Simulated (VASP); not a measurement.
# Cs3V (Fm-3m) in VASP: single point with PBE

Aim: the single point of Cs3V with PBE.

All numbers are computed with VASP 6.6.1; they aren't measurements. Logs are shortened: lines on timing, memory, paths and dates and some standing lists are left out, and cuts for length are marked.

## 1. The cell of the first run

It takes space group Fm-3m (No. 225, cubic). Conventional cell: a = 8.803 Å, b = 8.803 Å, c = 8.803 Å, α = 90.00°, β = 90.00°, γ = 90.00°. Cs (site symmetry m-3m) has 8 Cs at 3.81 Å and 6 V at 4.40 Å within 5.0 Å. Cs (site symmetry -43m) has 10 Cs at 3.81 to 4.40 Å and 4 V at 3.81 Å within 5.0 Å. Within 5.0 Å of V (site symmetry m-3m) lie 14 Cs at 3.81 to 4.40 Å.

## 2. Single point, PBE, collinear spin, ferromagnetic start

Input file INCAR:

```
ALGO = Normal ; EDIFF = 1E-6
ENCUT = 500 ; GGA = PE
GGA_COMPAT = False ; ISIF = 2
ISMEAR = 0 ; ISPIN = 2
LASPH = True ; LCHARG = False
LMAXMIX = 4 ; LORBIT = 11
LREAL = False ; LWAVE = False
MAGMOM = 0 0 0 2 ; NBANDS = 32
NELM = 200 ; PREC = Accurate
SIGMA = 0.1
```

Input file KPOINTS:

```
k-points
0
Gamma
  4 4 4
```

Input file POSCAR:

```
Cs3V
1.0
    0.0000000000      4.4014233422      4.4014233422
    4.4014233422      0.0000000000      4.4014233422
    4.4014233422      4.4014233422      0.0000000000
Cs V
3 1
Direct
    0.5000000000      0.5000000000      0.5000000000
    0.2500000000      0.2500000000      0.2500000000
    0.7500000000      0.7500000000      0.7500000000
    0.0000000000      0.0000000000      0.0000000000
```

Potentials or basis: VASP PAW PBE potentials, release 64 (Cs_sv, V_sv).

On the command line:

```sh
$ cat potpaw_PBE.64/Cs_sv/POTCAR potpaw_PBE.64/V_sv/POTCAR > POTCAR
$ mpirun -np 1 vasp_std > vasp.out
```

OUTCAR:

```text
EDIFF = 1E-6
   ENCUT = 500
   GGA = PE
   ISIF = 2
   ISMEAR = 0
   ISPIN = 2
   LASPH = True
   LORBIT = 11
   LREAL = False
   NELM = 200
   PREC = Accurate

 ion  position               nearest neighbor table
   1  0.500  0.500  0.500-
   2  0.250  0.250  0.250-
   3  0.750  0.750  0.750-
   4  0.000  0.000  0.000-

  LATTYP: Found a face centered cubic cell.
 ALAT       =     8.8028466844

  Lattice vectors:

 A1 = (   0.0000000000,   4.4014233422,   4.4014233422)
 A2 = (   4.4014233422,   0.0000000000,   4.4014233422)
 A3 = (   4.4014233422,   4.4014233422,   0.0000000000)

Analysis of symmetry for initial positions (statically):
=====================================================================
 Subroutine PRICEL returns:
 Original cell was already a primitive cell.

 Routine SETGRP: Setting up the symmetry group for a
 face centered cubic supercell.

 Subroutine GETGRP returns: Found 48 space group operations
 (whereof 48 operations were pure point group operations)
 out of a pool of 48 trial point group operations.

The static configuration has the point symmetry O_h .

Analysis of symmetry for dynamics (positions and initial velocities):
=====================================================================
 Subroutine PRICEL returns:
 Original cell was already a primitive cell.

 Routine SETGRP: Setting up the symmetry group for a
 face centered cubic supercell.

 Subroutine GETGRP returns: Found 48 space group operations
 (whereof 48 operations were pure point group operations)
 out of a pool of 48 trial point group operations.

The dynamic configuration has the point symmetry O_h .

Analysis of structural, dynamic, and magnetic symmetry:
=====================================================================
 Subroutine PRICEL returns:
 Original cell was already a primitive cell.

 Routine SETGRP: Setting up the symmetry group for a
 face centered cubic supercell.

 Subroutine GETGRP returns: Found 48 space group operations
 (whereof 48 operations were pure point group operations)
 out of a pool of 48 trial point group operations.

The overall configuration has the point symmetry O_h .

 Subroutine INISYM returns: Found 48 space group operations
 (whereof 48 operations are pure point group operations),
[... 106 lines left out ...]
  Thomas-Fermi vector in A             =   2.142560
   LORBIT       =     11    0 simple, 1 ext, 2 COOP (PROOUT), +10 PAW based schemes
   GGA     = PE    functional components
   LHFCALC =     F    Hartree Fock is set to
   AEXX    =    0.0000 exact exchange contribution
   IVDW    =     0    specifies the selected vdW correction
   LEPSILON=     F    determine dielectric tensor
   LRPA    =     F    only Hartree local field effects (RPA)
 spin polarized calculation
 Gauss-broadening in eV      SIGMA  =   0.10
  energy-cutoff  :      500.00
  volume of cell :      170.53
 maximum number of plane-waves:      4348
 NGX is ok and might be reduce to    48
   NGX = 23   NGY = 23   NGZ = 23

 number of electron      39.9999990 magnetization       5.8784899

 Free energy of the ion-electron system (eV)
  ---------------------------------------------------
  ext. energy  EPLUGINS =         0.00000000
  ---------------------------------------------------
  free energy    TOTEN  =        -7.22423840 eV

  energy without entropy =       -7.20928420  energy(sigma->0) =       -7.21676130

 E-fermi :   3.5473     XC(G=0):  -8.3509

 val. band max:        3.5204672062   @ k =   0.2500   0.2500   0.0000
 cond. band min:       3.5624206793   @ k =   0.2500   0.0000   0.0000
 fundamental gap:      0.0419534730
 Fermi energy:         3.5472739748

 spin component 1

 k-point     1 :       0.0000    0.0000    0.0000
  band No.  band energies     occupation
      1     -60.8261      1.00000
      2     -34.7412      1.00000
      3     -34.7412      1.00000
      4     -34.7412      1.00000
      5     -20.3557      1.00000
      6     -19.7191      1.00000
[... 269 lines left out ...]
     31       6.6982      0.00000
     32       7.0398      0.00000
 Fermi energy:         3.5472739748

 spin component 2

 k-point     1 :       0.0000    0.0000    0.0000
  band No.  band energies     occupation
      1     -57.7758      1.00000
      2     -31.7129      1.00000
      3     -31.7129      1.00000
      4     -31.7129      1.00000
      5     -20.2776      1.00000
      6     -19.6412      1.00000
[... 269 lines left out ...]
     31       7.4243      0.00000
     32       8.1133      0.00000

------------------------ aborting loop because EDIFF is reached ----------------------------------------

  FORCE on cell =-STRESS in cart. coord.  units (eV):
  Direction    XX          YY          ZZ          XY          YZ          ZX
  --------------------------------------------------------------------------------------
  -------------------------------------------------------------------------------------
  Total        3.2747959      3.2747959      3.2747959     -0.0000000      0.0000000      0.0000000
  in kB       30.7670175     30.7670175     30.7670175     -0.0000000      0.0000000      0.0000000
  external PRESSURE =      30.7670175 kB  Pullay stress =       0.0000000 kB

 VOLUME and BASIS-vectors are now :
 -----------------------------------------------------------------------------
  energy-cutoff  :      500.00
  volume of cell :      170.53
      direct lattice vectors                 reciprocal lattice vectors
     0.000000000  4.401423342  4.401423342    -0.113599616  0.113599616  0.113599616
     4.401423342  0.000000000  4.401423342     0.113599616 -0.113599616  0.113599616
     4.401423342  4.401423342  0.000000000     0.113599616  0.113599616 -0.113599616

 POSITION                                       TOTAL-FORCE (eV/Angst)
 -----------------------------------------------------------------------------------
      4.40142      4.40142      4.40142        -0.000000      0.000000     -0.000000
      2.20071      2.20071      2.20071         0.000000      0.000000      0.000000
      6.60214      6.60214      6.60214        -0.000000     -0.000000     -0.000000
      0.00000      0.00000      0.00000        -0.000000      0.000000     -0.000000
 -----------------------------------------------------------------------------------
    total drift:                               -0.000000     -0.000000     -0.000000

  FREE ENERGIE OF THE ION-ELECTRON SYSTEM (eV)
  ---------------------------------------------------
  free  energy   TOTEN  =        -7.2242384012 eV

  energy  without entropy=       -7.2092842028  energy(sigma->0) =       -7.21676130

 total charge

# of ion       s       p       d       tot
------------------------------------------
    1        1.844   4.651   0.095   6.590
    2        1.853   4.628   0.100   6.581
    3        1.853   4.628   0.100   6.581
    4        2.286   5.997   3.116  11.399
--------------------------------------------------
tot          7.836  19.904   3.411  31.151

 magnetization (x)

# of ion       s       p       d       tot
------------------------------------------
    1        0.013   0.015   0.058   0.086
    2        0.018   0.014   0.061   0.093
    3        0.018   0.014   0.061   0.093
    4        0.046   0.048   3.111   3.205
--------------------------------------------------
tot          0.094   0.092   3.291   3.478
```

Run time: 2.6 min. Hardware: 1 thread of Intel Xeon (Emerald Rapids), shared host; peak memory 0.42 GiB.

What came out:

* Free energy: -7.2242 eV
* Pressure: 3.1 GPa
* Net moment: 5.88 μB per cell
* Site moments: Cs +0.09; V +3.21 μB
* Valence electrons inside the program's atomic spheres: Cs 6.59, 6.58 (each value once); V 11.40

Caveat: the cell stands under pressure; spin-orbit coupling is left out, which moves the levels of the heavy elements.
